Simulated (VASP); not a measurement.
# Si (Fd-3m) in VASP: a series of runs

The runs below take Si through single point, with PBE.

Everything below comes from runs of VASP 6.6.1. Logs are shortened: lines on timing, memory, paths and dates and some standing lists are left out, and cuts for length are marked.

### Step 1. The cell of the first run

Symmetry: Fd-3m, No. 227, cubic system. Conventional cell: a = 5.470 Å, b = 5.470 Å, c = 5.470 Å, α = 90.00°, β = 90.00°, γ = 90.00°. Si (site symmetry -43m) has 4 Si at 2.37 Å within 3.1 Å.

### Step 2. Single point, PBE

INCAR reads:

```
ALGO     = Normal         # electronic algorithm
EDIFF    = 1E-6           # SCF threshold, eV
ENCUT    = 500            # plane-wave cutoff, eV
GGA      = PE             # functional
GGA_COMPAT= F            
ISIF     = 2              # what is computed and relaxed
ISMEAR   = 0              # smearing method
LASPH    = T              # aspherical terms in the spheres
LCHARG   = F              # write CHGCAR
LREAL    = F              # projectors in reciprocal space
LWAVE    = F              # write WAVECAR
NBANDS   = 16             # bands
NELM     = 120            # most SCF steps
PREC     = Accurate       # precision mode
SIGMA    = 0.02           # smearing width, eV
```

KPOINTS reads:

```
k-points
0
Gamma
  8 6 8
```

POSCAR reads:

```
Si
1.0
    3.8679403147      0.0000000000      0.0000000000
    0.0000000000      5.4700936516      0.0000000000
    0.0000000000      0.0000000000      3.8679403147
Si
4
Direct
    0.0000000000      0.0000000000      0.0000000000
    0.5000000000      0.5000000000      0.5000000000
    0.0000000000      0.2500000000      0.5000000000
    0.5000000000      0.7500000000      0.0000000000
```

Potentials or basis: VASP PAW PBE potentials, release 64 (Si).

On the command line:

```sh
$ cat potpaw_PBE.64/Si/POTCAR > POTCAR
$ mpirun -np 1 vasp_std > vasp.out
```

OUTCAR:

```text
EDIFF = 1E-6
   ENCUT = 500
   GGA = PE
   ISIF = 2
   ISMEAR = 0
   LASPH = T
   LREAL = F
   NELM = 120
   PREC = Accurate

 ion  position               nearest neighbor table
   1  0.000  0.000  0.000-   3 2.37   4 2.37   3 2.37   4 2.37
   2  0.500  0.500  0.500-   3 2.37   4 2.37   4 2.37   3 2.37
   3  0.000  0.250  0.500-   1 2.37   2 2.37   1 2.37   2 2.37
   4  0.500  0.750  0.000-   1 2.37   2 2.37   2 2.37   1 2.37

  LATTYP: Found a simple tetragonal cell.
 ALAT       =     3.8679403147
 C/A-ratio  =     1.4142135624

  Lattice vectors:

 A1 = (  -3.8679403147,   0.0000000000,   0.0000000000)
 A2 = (   0.0000000000,   0.0000000000,   3.8679403147)
 A3 = (   0.0000000000,   5.4700936516,   0.0000000000)

Analysis of symmetry for initial positions (statically):
=====================================================================
 Subroutine PRICEL returns following result:

  LATTYP: Found a face centered cubic cell.
 ALAT       =     5.4700936515

  Lattice vectors:

 A1 = (  -1.9339701574,   2.7350468258,   1.9339701574)
 A2 = (  -0.0000000000,   0.0000000000,   3.8679403147)
 A3 = (   1.9339701573,   2.7350468258,   1.9339701573)

   2 primitive cells build up your supercell.

 Routine SETGRP: Setting up the symmetry group for a
 simple tetragonal supercell.

 Subroutine GETGRP returns: Found 16 space group operations
 (whereof  8 operations were pure point group operations)
 out of a pool of 16 trial point group operations.

The static configuration has the point symmetry D_2d.
 The point group associated with its full space group is D_4h.

Analysis of symmetry for dynamics (positions and initial velocities):
=====================================================================
 Subroutine PRICEL returns following result:

  LATTYP: Found a face centered cubic cell.
 ALAT       =     5.4700936515

  Lattice vectors:

 A1 = (  -1.9339701574,   2.7350468258,   1.9339701574)
 A2 = (  -0.0000000000,   0.0000000000,   3.8679403147)
 A3 = (   1.9339701573,   2.7350468258,   1.9339701573)

   2 primitive cells build up your supercell.

 Routine SETGRP: Setting up the symmetry group for a
 simple tetragonal supercell.

 Subroutine GETGRP returns: Found 16 space group operations
 (whereof  8 operations were pure point group operations)
 out of a pool of 16 trial point group operations.

The dynamic configuration has the point symmetry D_2d.
 The point group associated with its full space group is D_4h.

 Subroutine INISYM returns: Found 16 space group operations
 (whereof  8 operations are pure point group operations),
 and found     2 'primitive' translations

----------------------------------------------------------------------------------------

                                     Primitive cell

  volume of cell :      40.9189

  direct lattice vectors                    reciprocal lattice vectors
    -1.933970157  2.735046826  1.933970157    -0.258535530  0.182812227 -0.000000000
    -0.000000000  0.000000000  3.867940315     0.000000000 -0.182812227  0.258535530
     1.933970157  2.735046826  1.933970157     0.258535530  0.182812227  0.000000000

  length of vectors
     3.867940315  3.867940315  3.867940315     0.316640065  0.316640065  0.316640065

  position of ions in fractional coordinates (direct lattice)
     0.000000000  0.000000000  0.000000000
     0.250000000  0.250000000  0.250000000

  ion indices of the primitive-cell ions
   primitive index   ion index
                 1           1
                 2           3

----------------------------------------------------------------------------------------

 KPOINTS: k-points

Automatic generation of k-mesh.
 Grid dimensions read from file:
 generate k-points for:    8    6    8

 Generating k-lattice:

  Cartesian coordinates                     Fractional coordinates (reciprocal lattice)
     0.032316941  0.000000000  0.000000000     0.125000000  0.000000000  0.000000000
     0.000000000  0.030468704  0.000000000     0.000000000  0.166666667  0.000000000
     0.000000000  0.000000000  0.032316941     0.000000000  0.000000000  0.125000000

  Length of vectors
     0.032316941  0.030468704  0.032316941

  Shift w.r.t. Gamma in fractional coordinates (k-lattice)
     0.000000000  0.000000000  0.000000000

 Subroutine IBZKPT returns following result:
 ===========================================

 Found     60 irreducible k-points:

 Following reciprocal coordinates:
            Coordinates               Weight
  0.000000  0.000000  0.000000      1.000000
  0.125000  0.000000  0.000000      4.000000
  0.250000  0.000000  0.000000      4.000000
  0.375000  0.000000  0.000000      4.000000
  0.500000  0.000000  0.000000      2.000000
  0.000000  0.166667  0.000000      2.000000
[... 16 lines left out ...]
  0.375000  0.000000  0.125000      8.000000
  0.500000  0.000000  0.125000      4.000000
 [... further k-points ...]
   k-points           NKPTS =     60   k-points in BZ     NKDIM =     60   number of bands    NBANDS=     16
   number of dos      NEDOS =    301   number of ions     NIONS =      4
   total plane-waves  NPLWV =  31360
   dimension x,y,z NGX =    28 NGY =   40 NGZ =   28
   dimension x,y,z NGXF=    56 NGYF=   80 NGZF=   56
   ions per type =               4
   NGX,Y,Z   is equivalent  to a cutoff of  12.03, 12.16, 12.03 a.u.
   NGXF,Y,Z  is equivalent  to a cutoff of  24.07, 24.31, 24.07 a.u.
 SYSTEM =  unknown system
   PREC   = accura    normal or accurate (medium, high low for compatibility)
   ISTART =      0    job   : 0-new  1-cont  2-samecut
   ICHARG =      2    charge: 1-file 2-atom 10-const
   ISPIN  =      1    spin polarized calculation?
   LNONCOLLINEAR =      F non collinear calculations
   LSORBIT =      F    spin-orbit coupling
   LASPH  =      T    aspherical Exc in radial PAW
   ENCUT  =  500.0 eV  36.75 Ry    6.06 a.u.   7.05  9.97  7.05*2*pi/ulx,y,z
   NELM   =    120;   NELMIN=  2; NELMDL= -5     # of ELM steps
   EDIFF  = 0.1E-05   stopping-criterion for ELM
   LREAL  =      F    real-space projection
   EDIFFG = 0.1E-04   stopping-criterion for IOM
   NSW    =      0    number of steps for IOM
   IBRION =     -1    ionic relax: 0-MD 1-quasi-New 2-CG
   NFREE  =      0    steps in history (QN), initial steepest desc. (CG)
   ISIF   =      2    stress and relaxation
   ISYM   =      2    0-nonsym 1-usesym 2-fastsym
   POTIM  = 0.5000    time-step for ionic-motion
   TEBEG  =    0.0;   TEEND  =   0.0 temperature during run
   PSTRESS=    0.0 pullay stress
   NELECT =      16.0000    total number of electrons
   NUPDOWN=      -1.0000    fix difference up-down
   EMIN   =  10.00;   EMAX   =-10.00  energy-range for DOS
   EFERMI =   0.00;   METHOD = LEGACY
   ISMEAR =     0;   SIGMA  =   0.02  broadening in eV -4-tet -1-fermi 0-gaus
   EFERMI_NEDOS =   21; number of points for ismear=-14 and -15
   IALGO  =     38    algorithm
   IMIX   =      4    mixing-type and parameters
     AMIX     =   0.40;   BMIX     =  1.00
     AMIX_MAG =   1.60;   BMIX_MAG =  1.00
  volume/ion in A,a.u.               =      20.46       138.07
  Fermi-wavevector in a.u.,A,eV,Ry     =   0.950160  1.795542 12.283394  0.902804
  Thomas-Fermi vector in A             =   2.078511
   LORBIT       =      0    0 simple, 1 ext, 2 COOP (PROOUT), +10 PAW based schemes
   GGA     = PE    functional components
   LHFCALC =     F    Hartree Fock is set to
   AEXX    =    0.0000 exact exchange contribution
   IVDW    =     0    specifies the selected vdW correction
   LEPSILON=     F    determine dielectric tensor
   LRPA    =     F    only Hartree local field effects (RPA)
 non-spin polarized calculation
 Gauss-broadening in eV      SIGMA  =   0.02
  energy-cutoff  :      500.00
  volume of cell :       81.84
 maximum number of plane-waves:      2112
   NGX = 15   NGY = 19   NGZ = 15

 number of electron      15.9999996 magnetization

 Free energy of the ion-electron system (eV)
  ---------------------------------------------------
  ext. energy  EPLUGINS =         0.00000000
  ---------------------------------------------------
  free energy    TOTEN  =       -21.69720693 eV

  energy without entropy =      -21.69720693  energy(sigma->0) =      -21.69720693

 E-fermi :   5.7153     XC(G=0):  -9.3244

 val. band max:        5.6087866231   @ k =   0.0000   0.0000   0.0000
 cond. band min:       6.2200551344   @ k =   0.0000   0.1667   0.0000
 fundamental gap:      0.6112685113
 Fermi energy:         5.7152653730

 k-point     1 :       0.0000    0.0000    0.0000
  band No.  band energies     occupation
      1      -6.2009      2.00000
      2      -2.1351      2.00000
      3      -2.1351      2.00000
      4       2.8167      2.00000
      5       2.8167      2.00000
      6       5.6087      2.00000
[... 8 lines left out ...]
     15      13.3176      0.00000
     16      13.3181      0.00000

 k-point     2 :       0.1250    0.0000    0.0000
  band No.  band energies     occupation
      1      -6.0670      2.00000
      2      -2.2068      2.00000
      3      -1.9892      2.00000
      4       2.1622      2.00000
      5       2.9236      2.00000
      6       4.5592      2.00000
[... 8 lines left out ...]
     15      12.7278      0.00000
     16      13.1883      0.00000

 k-point     3 :       0.2500    0.0000    0.0000
  band No.  band energies     occupation
      1      -5.6707      2.00000
      2      -2.5499      2.00000
      3      -1.5530      2.00000
      4       1.4118      2.00000
      5       2.9346      2.00000
      6       3.2349      2.00000
[... 8 lines left out ...]
     15      11.9652      0.00000
     16      12.9865      0.00000

 k-point     4 :       0.3750    0.0000    0.0000
  band No.  band energies     occupation
      1      -5.0317      2.00000
      2      -3.2876      2.00000
      3      -0.8304      2.00000
      4       1.3695      2.00000
      5       1.4363      2.00000
      6       2.8875      2.00000
[... 8 lines left out ...]
     15      11.7170      0.00000
     16      11.7782      0.00000
[... 324 lines left out ...]
 k-point    22 :       0.2500    0.0000    0.1250
  band No.  band energies     occupation
      1      -5.5364      2.00000
      2      -2.4071      2.00000
      3      -1.6269      2.00000
      4       1.5245      2.00000
      5       2.5922      2.00000
      6       2.8107      2.00000
[... 8 lines left out ...]
     15      11.7005      0.00000
     16      11.9625      0.00000

 k-point    23 :       0.3750    0.0000    0.1250
  band No.  band energies     occupation
      1      -4.8969      2.00000
      2      -3.1488      2.00000
      3      -0.9076      2.00000
      4       1.3413      2.00000
      5       1.4817      2.00000
      6       2.9588      2.00000
[... 8 lines left out ...]
     15      11.0477      0.00000
     16      12.5698      0.00000

 k-point    24 :       0.5000    0.0000    0.1250
  band No.  band energies     occupation
      1      -4.0621      2.00000
      2      -4.0621      2.00000
      3       0.0876      2.00000
      4       0.0876      2.00000
      5       2.0449      2.00000
      6       2.0449      2.00000
[... 8 lines left out ...]
     15      12.1009      0.00000
     16      12.1009      0.00000

 [... further k-points ...]
[... 5 lines left out ...]
  --------------------------------------------------------------------------------------
  -------------------------------------------------------------------------------------
  Total       -0.0257671     -0.0518777     -0.0257671      0.0000000     -0.0000000      0.0000000
  in kB       -0.5044541     -1.0156332     -0.5044541      0.0000000     -0.0000000      0.0000000
  external PRESSURE =      -0.6748471 kB  Pullay stress =       0.0000000 kB

 VOLUME and BASIS-vectors are now :
 -----------------------------------------------------------------------------
  energy-cutoff  :      500.00
  volume of cell :       81.84
      direct lattice vectors                 reciprocal lattice vectors
     3.867940315  0.000000000  0.000000000     0.258535530  0.000000000  0.000000000
     0.000000000  5.470093652  0.000000000     0.000000000  0.182812227  0.000000000
     0.000000000  0.000000000  3.867940315     0.000000000  0.000000000  0.258535530

 POSITION                                       TOTAL-FORCE (eV/Angst)
 -----------------------------------------------------------------------------------
      0.00000      0.00000      0.00000        -0.000000     -0.000000     -0.000000
      1.93397      2.73505      1.93397         0.000000     -0.000000      0.000000
      0.00000      1.36752      1.93397         0.000000      0.000000     -0.000000
      1.93397      4.10257      0.00000         0.000000      0.000000      0.000000
 -----------------------------------------------------------------------------------
    total drift:                               -0.000000      0.000000     -0.000000

  FREE ENERGIE OF THE ION-ELECTRON SYSTEM (eV)
  ---------------------------------------------------
  free  energy   TOTEN  =       -21.6972069344 eV

  energy  without entropy=      -21.6972069344  energy(sigma->0) =      -21.69720693
```

Run time: 36 s. Hardware: 1 thread of Intel Xeon 8481C, shared host; peak memory 0.2 GiB.

What came out:

```
Free energy            : -21.6972 eV
Pressure               : -0.1 GPa
Band gap on the k mesh : 0.61 eV
```

### Step 3. Single point, PBE

INCAR reads:

```
SYSTEM = Si
ALGO = Normal
EDIFF = 1E-6
ENCUT = 500
GGA = PE
GGA_COMPAT = .False.
ISIF = 2
ISMEAR = 0
LASPH = .True.
LCHARG = .False.
LREAL = .False.
LWAVE = .False.
NBANDS = 16
NELM = 120
PREC = Accurate
SIGMA = 0.02
```

KPOINTS reads:

```
k-points
0
Gamma
  8 6 8
  0 0 0
```

POSCAR is that of step 2.

Potentials or basis: VASP PAW PBE potentials, release 64 (Si).

On the command line:

```sh
$ cat potpaw_PBE.64/Si/POTCAR > POTCAR
$ mpirun -np 1 vasp_std > vasp.out
```

It took 58 s on 1 thread of Intel Xeon (Emerald Rapids), shared host; peak memory 0.2 GiB.

Results (log left out):

```yaml
Free_energy: -21.6972 eV
Pressure: -0.1 GPa
Band_gap_on_the_k_mesh: 0.61 eV
```

Levels at points of the mesh, in eV from the valence-band top:
| k point | band 4 | band 5 | band 6 | band 7 | band 8 | band 9 | band 10 | band 11 | band 12 | band 13 |
| --- | --- | --- | --- | --- | --- | --- | --- | --- | --- | --- |
| (0.00, 0.00, 0.00) | -2.79 | -2.79 | 0.00 | 0.00 | 0.00 | 0.75 | 0.75 | 2.56 | 2.56 | 2.56 |
| (0.50, 0.00, 0.00) | -5.44 | -3.67 | -3.67 | -1.30 | -1.30 | 2.44 | 2.44 | 4.75 | 4.75 | 5.08 |
| (0.00, 0.50, 0.00) | -3.52 | -1.85 | -1.85 | -1.85 | -1.85 | 1.15 | 1.15 | 3.14 | 3.14 | 5.69 |
| (0.50, 0.50, 0.00) | -6.87 | -1.18 | -1.18 | -1.18 | -1.18 | 1.46 | 1.46 | 3.35 | 3.35 | 3.35 |
| (0.50, 0.00, 0.50) | -7.74 | -2.79 | -2.79 | -2.79 | -2.79 | 0.75 | 0.75 | 0.75 | 0.75 | 9.93 |
| (0.50, 0.50, 0.50) | -7.59 | -3.76 | -3.76 | -3.76 | -3.76 | 4.27 | 4.27 | 4.27 | 4.27 | 4.93 |

A k mesh can miss the band edges.
